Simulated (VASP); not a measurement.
PdPt, 8 atoms in the cell. The typed cell holds 8 atoms: a = 9.664 Å, b = 4.832 Å, c = 9.664 Å, α = 33.27°, β = 33.27°, γ = 33.27°. 

| Property | Result |
| --- | --- |
| Program | VASP 6.6.1 |
| Task | single point |
| Functional | PBEsol |
| Potentials or basis | VASP PAW PBE potentials, release 64 (Pd, Pt) |
| Cutoff | 400 eV |
| k mesh | 2 × 3 × 2 |
| Occupations | fermi-dirac, width 0.15 eV |
| Spin | no spin polarisation |
| Dipole correction | no |
| Further INCAR settings | ALGO = Normal; EDIFF = 1e-06; NBANDS = 50 |

Potentials or basis: VASP PAW PBE potentials, release 64 (Pd, Pt).

Run with:

```sh
$ cat potpaw_PBE.64/Pd/POTCAR potpaw_PBE.64/Pt/POTCAR > POTCAR
$ mpirun -np 1 vasp_std > vasp.out
```

Hardware: 1 thread of Intel(R) Xeon(R) 6975P-C (Granite Rapids), with other jobs on the host.

Q: How long does it take, and how much memory?

A: Wall time 44 s on 1 thread of Intel(R) Xeon(R) 6975P-C (Granite Rapids) (shared host), peak memory 0.34 GiB. Counts: scf iterations 16, k points 8.
